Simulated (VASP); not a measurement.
# NbSe2I (P-6m2) in VASP: relaxation of cell and atoms with PBE

Aim: the relaxation of cell and atoms of NbSe2I with PBE.

Program: VASP 6.6.1. These are calculated values, not measurements. Logs are shortened: lines on timing, memory, paths and dates and some standing lists are left out, and cuts for length are marked.

### Step 1. The cell of the first run

Symmetry: P-6m2, No. 187, hexagonal system. The conventional cell has a = 4.709 Å, b = 4.709 Å, c = 6.886 Å, α = 90.00°, β = 90.00°, γ = 120.00°. Nb (site symmetry -6m2) has 3 I at 2.72 Å within 3.6 Å. Within 3.6 Å of Se (site symmetry -6m2) lie 3 Se at 2.72 Å and 2 I at 3.44 Å. Within 3.6 Å of Se (site symmetry -6m2) lie 3 Se at 2.72 Å. I (site symmetry -6m2) has 3 Nb at 2.72 Å and 2 Se at 3.44 Å within 3.6 Å.

The cell was generated, and may not be a known phase.

### Step 2. Relaxation of cell and atoms, PBE

INCAR reads:

```
SYSTEM = NbSe2I
  PREC = Accurate
  ENCUT = 500
  EDIFF = 1E-7
  ISMEAR = 0
  SIGMA = 0.15
  LREAL = .FALSE.
  LASPH = .TRUE.
  NELM = 120
  ALGO = Normal
  ISIF = 3
  LWAVE = .FALSE.
  LCHARG = .FALSE.
  GGA = PE
  IBRION = 2
  NSW = 36
  EDIFFG = -0.08
  GGA_COMPAT = .FALSE.
  NELMIN = 4
```

KPOINTS reads:

```
Automatic mesh
0
G
  4 4 2
  0 0 0
```

POSCAR reads:

```
NbSe2I
1.0
    4.7087315800      0.0000000000      0.0000000000
   -2.3543657900      4.0778811700      0.0000000000
    0.0000000000      0.0000000000      6.8862881700
Nb Se I
1 2 1
Direct
    0.6666666700      0.3333333300      0.0000000000
    0.3333333300      0.6666666700      0.5000000000
    0.0000000000      0.0000000000      0.5000000000
    0.3333333300      0.6666666700      0.0000000000
```

Potentials or basis: VASP PAW PBE potentials, release 64 (Nb_sv, Se, I).

Run with:

```console
cat potpaw_PBE.64/Nb_sv/POTCAR potpaw_PBE.64/Se/POTCAR potpaw_PBE.64/I/POTCAR > POTCAR
mpirun -np 1 vasp_std > vasp.out
```

OUTCAR:

```text
SYSTEM = NbSe2I
   PREC = Accurate
   ENCUT = 500
   EDIFF = 1E-7
   ISMEAR = 0
   LREAL = .FALSE.
   LASPH = .TRUE.
   NELM = 120
   ISIF = 3
   GGA = PE
   IBRION = 2
   NSW = 36
   EDIFFG = -0.08
   NELMIN = 4

 ion  position               nearest neighbor table
   1  0.667  0.333  0.000-   4 2.72   4 2.72   4 2.72
   2  0.333  0.667  0.500-   3 2.72   3 2.72   3 2.72
   3  0.000  0.000  0.500-   2 2.72   2 2.72   2 2.72
   4  0.333  0.667  0.000-   1 2.72   1 2.72   1 2.72

  LATTYP: Found a hexagonal cell.
 ALAT       =     4.7087315800
 C/A-ratio  =     1.4624507796

  Lattice vectors:

 A1 = (   4.7087315800,   0.0000000000,   0.0000000000)
 A2 = (  -2.3543657900,   4.0778811700,   0.0000000000)
 A3 = (   0.0000000000,   0.0000000000,   6.8862881700)

Analysis of symmetry for initial positions (statically):
=====================================================================
 Subroutine PRICEL returns:
 Original cell was already a primitive cell.

 Routine SETGRP: Setting up the symmetry group for a
 hexagonal supercell.

 Subroutine GETGRP returns: Found 12 space group operations
 (whereof 12 operations were pure point group operations)
 out of a pool of 24 trial point group operations.

The static configuration has the point symmetry D_3h.

Analysis of symmetry for dynamics (positions and initial velocities):
=====================================================================
 Subroutine PRICEL returns:
 Original cell was already a primitive cell.

 Routine SETGRP: Setting up the symmetry group for a
 hexagonal supercell.

 Subroutine GETGRP returns: Found 12 space group operations
 (whereof 12 operations were pure point group operations)
 out of a pool of 24 trial point group operations.

The dynamic configuration has the point symmetry D_3h.

 Subroutine INISYM returns: Found 12 space group operations
 (whereof 12 operations are pure point group operations),
 and found     1 'primitive' translations

----------------------------------------------------------------------------------------

                                     Primitive cell

  volume of cell :     132.2281

  direct lattice vectors                    reciprocal lattice vectors
     4.708731580  0.000000000  0.000000000     0.212371417  0.122612695  0.000000000
    -2.354365790  4.077881170  0.000000000     0.000000000  0.245225390  0.000000000
     0.000000000  0.000000000  6.886288170     0.000000000  0.000000000  0.145216113

  length of vectors
     4.708731580  4.708731582  6.886288170     0.245225390  0.245225390  0.145216113

  position of ions in fractional coordinates (direct lattice)
     0.666666670  0.333333330  0.000000000
     0.333333330  0.666666670  0.500000000
     0.000000000  0.000000000  0.500000000
     0.333333330  0.666666670  0.000000000

  ion indices of the primitive-cell ions
   primitive index   ion index
                 1           1
                 2           2
                 3           3
                 4           4

----------------------------------------------------------------------------------------

 KPOINTS: Automatic mesh

Automatic generation of k-mesh.
 Grid dimensions read from file:
 generate k-points for:    4    4    2

 Generating k-lattice:

  Cartesian coordinates                     Fractional coordinates (reciprocal lattice)
     0.053092854  0.030653174  0.000000000     0.250000000  0.000000000  0.000000000
     0.000000000  0.061306347  0.000000000     0.000000000  0.250000000  0.000000000
     0.000000000  0.000000000  0.072608056     0.000000000  0.000000000  0.500000000

  Length of vectors
     0.061306348  0.061306347  0.072608056

  Shift w.r.t. Gamma in fractional coordinates (k-lattice)
     0.000000000  0.000000000  0.000000000

 Subroutine IBZKPT returns following result:
 ===========================================

 Found      8 irreducible k-points:

 Following reciprocal coordinates:
            Coordinates               Weight
  0.000000  0.000000  0.000000      1.000000
  0.250000  0.000000  0.000000      6.000000
  0.500000  0.000000  0.000000      3.000000
  0.250000  0.250000  0.000000      6.000000
  0.000000  0.000000  0.500000      1.000000
  0.250000  0.000000  0.500000      6.000000
  0.500000  0.000000  0.500000      3.000000
  0.250000  0.250000  0.500000      6.000000
   k-points           NKPTS =      8   k-points in BZ     NKDIM =      8   number of bands    NBANDS=     20
   number of dos      NEDOS =    301   number of ions     NIONS =      4
   total plane-waves  NPLWV =  64800
   dimension x,y,z NGX =    36 NGY =   36 NGZ =   50
   dimension x,y,z NGXF=    72 NGYF=   72 NGZF=  100
   ions per type =               1   2   1
   NGX,Y,Z   is equivalent  to a cutoff of  12.71, 12.71, 12.07 a.u.
   NGXF,Y,Z  is equivalent  to a cutoff of  25.42, 25.42, 24.14 a.u.
 SYSTEM =  NbSe2I
   PREC   = accura    normal or accurate (medium, high low for compatibility)
   ISTART =      0    job   : 0-new  1-cont  2-samecut
   ICHARG =      2    charge: 1-file 2-atom 10-const
   ISPIN  =      1    spin polarized calculation?
   LNONCOLLINEAR =      F non collinear calculations
   LSORBIT =      F    spin-orbit coupling
   LASPH  =      T    aspherical Exc in radial PAW
   ENCUT  =  500.0 eV  36.75 Ry    6.06 a.u.   8.59  8.59 12.56*2*pi/ulx,y,z
   NELM   =    120;   NELMIN=  4; NELMDL= -5     # of ELM steps
   EDIFF  = 0.1E-06   stopping-criterion for ELM
   LREAL  =      F    real-space projection
   EDIFFG = -.8E-01   stopping-criterion for IOM
   NSW    =     36    number of steps for IOM
   IBRION =      2    ionic relax: 0-MD 1-quasi-New 2-CG
   NFREE  =      1    steps in history (QN), initial steepest desc. (CG)
   ISIF   =      3    stress and relaxation
   ISYM   =      2    0-nonsym 1-usesym 2-fastsym
   POTIM  = 0.5000    time-step for ionic-motion
   TEBEG  =    0.0;   TEEND  =   0.0 temperature during run
   PSTRESS=    0.0 pullay stress
   NELECT =      32.0000    total number of electrons
   NUPDOWN=      -1.0000    fix difference up-down
   EMIN   =  10.00;   EMAX   =-10.00  energy-range for DOS
   EFERMI =   0.00;   METHOD = LEGACY
   ISMEAR =     0;   SIGMA  =   0.15  broadening in eV -4-tet -1-fermi 0-gaus
   EFERMI_NEDOS =   21; number of points for ismear=-14 and -15
   IALGO  =     38    algorithm
   IMIX   =      4    mixing-type and parameters
     AMIX     =   0.40;   BMIX     =  1.00
     AMIX_MAG =   1.60;   BMIX_MAG =  1.00
  volume/ion in A,a.u.               =      33.06       223.08
  Fermi-wavevector in a.u.,A,eV,Ry     =   1.020196  1.927891 14.160940  1.040800
  Thomas-Fermi vector in A             =   2.153752
   LORBIT       =      0    0 simple, 1 ext, 2 COOP (PROOUT), +10 PAW based schemes
   GGA     = PE    functional components
   LHFCALC =     F    Hartree Fock is set to
   AEXX    =    0.0000 exact exchange contribution
   IVDW    =     0    specifies the selected vdW correction
   LEPSILON=     F    determine dielectric tensor
   LRPA    =     F    only Hartree local field effects (RPA)
 conjugate gradient relaxation of ions
 non-spin polarized calculation
 Gauss-broadening in eV      SIGMA  =   0.15
  energy-cutoff  :      500.00
  volume of cell :      132.23
 maximum number of plane-waves:      3377
 NGX is ok and might be reduce to    36

--------------------------------------- Ionic step        1  -------------------------------------------

 number of electron      32.0000000 magnetization

 Free energy of the ion-electron system (eV)
  ---------------------------------------------------
  ext. energy  EPLUGINS =         0.00000000
  ---------------------------------------------------
  free energy    TOTEN  =       -14.44901862 eV

  energy without entropy =      -14.37426980  energy(sigma->0) =      -14.41164421

------------------------ aborting loop because EDIFF is reached ----------------------------------------

  FORCE on cell =-STRESS in cart. coord.  units (eV):
  Direction    XX          YY          ZZ          XY          YZ          ZX
  --------------------------------------------------------------------------------------
  -------------------------------------------------------------------------------------
  Total       -2.3877805     -2.3877806     -0.3509425      0.0000000      0.0000000      0.0000000
  in kB      -28.9321894    -28.9321894     -4.2522894      0.0000000      0.0000000      0.0000000
  external PRESSURE =     -20.7055561 kB  Pullay stress =       0.0000000 kB

 VOLUME and BASIS-vectors are now :
 -----------------------------------------------------------------------------
  energy-cutoff  :      500.00
  volume of cell :      132.23
      direct lattice vectors                 reciprocal lattice vectors
     4.708731580  0.000000000  0.000000000     0.212371417  0.122612695  0.000000000
    -2.354365790  4.077881170  0.000000000     0.000000000  0.245225390  0.000000000
     0.000000000  0.000000000  6.886288170     0.000000000  0.000000000  0.145216113

 POSITION                                       TOTAL-FORCE (eV/Angst)
 -----------------------------------------------------------------------------------
      2.35437      1.35929      0.00000        -0.000000      0.000000      0.000000
     -0.00000      2.71859      3.44314        -0.000000     -0.000000      0.000000
      0.00000      0.00000      3.44314         0.000000     -0.000000      0.000000
     -0.00000      2.71859      0.00000        -0.000000     -0.000000      0.000000
 -----------------------------------------------------------------------------------
    total drift:                               -0.000029      0.000017     -0.000000

  FREE ENERGIE OF THE ION-ELECTRON SYSTEM (eV)
  ---------------------------------------------------
  free  energy   TOTEN  =       -14.4490186225 eV
[... 17 lines left out ...]
 VOLUME and BASIS-vectors are now :
 -----------------------------------------------------------------------------
  energy-cutoff  :      500.00
  volume of cell :      124.19
      direct lattice vectors                 reciprocal lattice vectors
     4.573128502  0.000000000  0.000000000     0.218668686  0.126248425 -0.000000000
    -2.286564251  3.960445460 -0.000000000     0.000000000  0.252496849 -0.000000000
     0.000000000  0.000000000  6.857141273    -0.000000000  0.000000000  0.145833367

 POSITION                                       TOTAL-FORCE (eV/Angst)
 -----------------------------------------------------------------------------------
      2.28656      1.32015      0.00000         0.000000     -0.000000      0.000000
     -0.00000      2.64030      3.42857         0.000000      0.000000      0.000000
     -2.28656      3.96045      3.42857        -0.000000      0.000000      0.000000
     -0.00000      2.64030     -0.00000        -0.000000      0.000000      0.000000
 -----------------------------------------------------------------------------------
    total drift:                               -0.000029      0.000017     -0.000000

  FREE ENERGIE OF THE ION-ELECTRON SYSTEM (eV)
  ---------------------------------------------------
  free  energy   TOTEN  =       -14.4768177955 eV

  energy  without entropy=      -14.4025344516  energy(sigma->0) =      -14.43967612

--------------------------------------- Ionic step        3  -------------------------------------------

 number of electron      32.0000000 magnetization

 Free energy of the ion-electron system (eV)
  ---------------------------------------------------
  ext. energy  EPLUGINS =         0.00000000
  ---------------------------------------------------
  free energy    TOTEN  =       -14.49425614 eV

  energy without entropy =      -14.41972240  energy(sigma->0) =      -14.45698927

 E-fermi :   4.2397     XC(G=0):  -8.7910

 val. band max:        4.2346059873   @ k =   0.0000   0.0000   0.0000
 cond. band min:       4.2411601872   @ k =   0.2500   0.2500   0.0000
 fundamental gap:      0.0065541999
 Fermi energy:         4.2397076598

 k-point     1 :       0.0000    0.0000    0.0000
  band No.  band energies     occupation
      1     -51.1756      2.00000
      2     -27.3721      2.00000
      3     -27.3721      2.00000
      4     -27.1894      2.00000
      5     -10.7967      2.00000
      6     -10.1549      2.00000
[... 12 lines left out ...]
     19       4.8353      0.00000
     20       5.4362      0.00000

 k-point     2 :       0.2500    0.0000    0.0000
  band No.  band energies     occupation
      1     -51.1753      2.00000
      2     -27.3854      2.00000
      3     -27.3752      2.00000
      4     -27.1887      2.00000
      5     -10.5806      2.00000
      6      -9.8423      2.00000
[... 163 lines left out ...]
 VOLUME and BASIS-vectors are now :
 -----------------------------------------------------------------------------
  energy-cutoff  :      500.00
  volume of cell :      127.15
      direct lattice vectors                 reciprocal lattice vectors
     4.623549875  0.000000000  0.000000000     0.216284030  0.124871643 -0.000000000
    -2.311774937  4.004111649 -0.000000000     0.000000000  0.249743286 -0.000000000
     0.000000000  0.000000000  6.867978981    -0.000000000  0.000000000  0.145603241

 POSITION                                       TOTAL-FORCE (eV/Angst)
 -----------------------------------------------------------------------------------
      2.31177      1.33470      6.86798         0.000000     -0.000000      0.000000
     -0.00000      2.66941      3.43399         0.000000     -0.000000      0.000000
      0.00000      0.00000      3.43399        -0.000000     -0.000000      0.000000
     -0.00000      2.66941      6.86798        -0.000000      0.000000      0.000000
 -----------------------------------------------------------------------------------
    total drift:                               -0.000029      0.000017      0.000000

  FREE ENERGIE OF THE ION-ELECTRON SYSTEM (eV)
  ---------------------------------------------------
  free  energy   TOTEN  =       -14.4942561391 eV

  energy  without entropy=      -14.4197223992  energy(sigma->0) =      -14.45698927

 reached required accuracy - stopping structural energy minimisation
```

Run time: 96 s. Hardware: 1 thread of Intel Xeon 8481C, shared host; peak memory 0.26 GiB.

Results:

```
Free energy                           : -14.4943 eV
Relaxed volume                        : 31.79 Å³/atom
Relaxed cell                          : a = 4.624 Å, b = 4.624 Å, c = 6.868 Å, α = 90.00°, β = 90.00°, γ = 120.00°
Space group after relaxing (to 0.1 Å) : P-6m2 (No. 187)
Energy gained by relaxing             : 11.3 meV/atom
Ionic steps                           : 3
Pressure after relaxing               : 0.0 GPa
Band gap on the k mesh                : zero (bands 16 and 17 overlap by 0.08 eV)
```

Step by step:
```csv
step,energy change (eV),largest force (eV/Å),pressure (GPa),volume (Å³)
1,0.0000,0.0000,-2.07,132.23
2,-0.0278,0.0000,1.43,124.19
3,-0.0452,0.0000,-0.03,127.15
```

Final structure:
```
Nb Se I
1.0
     4.62355    0.00000    0.00000
    -2.31177    4.00411    0.00000
     0.00000    0.00000    6.86798
Nb Se I
1 2 1
Direct
  0.66667 0.33333 0.00000
  0.33333 0.66667 0.50000
  0.00000 0.00000 0.50000
  0.33333 0.66667 0.00000
```

Levels at points of the mesh, in eV from the Fermi level:
| k point | band 13 | band 14 | band 15 | band 16 | band 17 | band 18 | band 19 | band 20 |
| --- | --- | --- | --- | --- | --- | --- | --- | --- |
| (0.00, 0.00, 0.00) | -1.84 | -0.05 | -0.05 | -0.01 | 0.14 | 0.14 | 0.60 | 1.20 |
| (0.50, 0.00, 0.00) | -1.99 | -0.82 | -0.73 | -0.27 | 0.30 | 0.49 | 1.27 | 1.27 |
| (0.00, 0.00, 0.50) | -3.70 | -0.37 | -0.37 | -0.02 | 0.57 | 0.57 | 0.67 | 1.98 |
| (0.50, 0.00, 0.50) | -2.53 | -1.49 | -0.51 | -0.16 | 0.27 | 0.47 | 0.65 | 1.34 |

Caveat: the k points lie up to 0.46 Å⁻¹ apart in the final cell; spin-orbit coupling is left out, which moves the levels of the heavy elements; this functional lacks dispersion, which binds layers or chains, so the pressure and a relaxed spacing across them are unreliable.
